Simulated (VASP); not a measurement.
Write the native input for VASP 6.6.1 that does the following.

```yaml
Task: relaxation of cell and atoms
Functional: PBE
Potentials_or_basis: VASP PAW PBE potentials, release 64 (Cd, Se)
Cutoff: 550 eV
k_mesh: 5 × 5 × 5
Occupations: gaussian, width 0.2 eV
Spin: no spin polarisation
Dipole_correction: no
Second_try: timeout
Further_INCAR_settings: ALGO = Normal; EDIFF = 1e-07; IBRION = 2; EDIFFG = -0.08; NSW = 36; ISIF = 3
```

The structure of Cd2Se5 lies in POSCAR:

```
Cd2Se5
1.0
    2.0500000000      1.1835680500     12.4000000000
   -2.0500000000      1.1835680500     12.4000000000
    0.0000000000     -2.3671361000     12.4000000000
Cd Se
2 5
Direct
    0.4286000000      0.4286000000      0.4286000000
    0.5714000000      0.5714000000      0.5714000000
    0.7143000000      0.7143000000      0.7143000000
    0.1429000000      0.1429000000      0.1429000000
    0.8571000000      0.8571000000      0.8571000000
    0.2857000000      0.2857000000      0.2857000000
    0.0000000000      0.0000000000      0.0000000000
```

These files were run (other wordings do the same):

INCAR

```
SYSTEM = Cd2Se5
  PREC = Accurate
  ENCUT = 550
  EDIFF = 1E-7
  ISMEAR = 0
  SIGMA = 0.2
  LREAL = .FALSE.
  LASPH = .TRUE.
  NELM = 120
  ALGO = Normal
  ISIF = 3
  LWAVE = .FALSE.
  LCHARG = .FALSE.
  GGA = PE
  IBRION = 2
  NSW = 36
  EDIFFG = -0.08
  GGA_COMPAT = .FALSE.
  NELMIN = 4
  KPAR = 8
```

KPOINTS

```
Automatic mesh
0
G
  5 5 5
  0 0 0
```

Potentials or basis: VASP PAW PBE potentials, release 64 (Cd, Se).

The run is started by

```bash
$ cat potpaw_PBE.64/Cd/POTCAR potpaw_PBE.64/Se/POTCAR > POTCAR
$ mpirun -np 8 vasp_std > vasp.out
```

It gave:

| Item | Value |
| --- | --- |
| Relaxed volume | 25.42 Å³/atom |
| Relaxed cell | a = 12.248 Å, b = 12.248 Å, c = 12.248 Å, α = 19.44°, β = 19.44°, γ = 19.44° |
| Space group after relaxing (to 0.1 Å) | R-3m (No. 166) |
| Energy gained by relaxing | 95.6 meV/atom |
| Ionic steps | 12 |
| Pressure after relaxing | 0.5 GPa |
| Largest force after relaxing | 0.059 eV/Å |
| Band gap on the k mesh | zero (filled and empty bands touch) |

Caveat: semilocal functionals underestimate gaps, and a narrow one can read as zero; the relaxation stopped at a loose force limit of 0.08 eV/Å, so its end isn't a converged minimum.

It took 100 min on 8 MPI ranks on AMD EPYC 7R13 Processor (Zen 3), on a shared host, peak memory 1.8 GiB a rank.
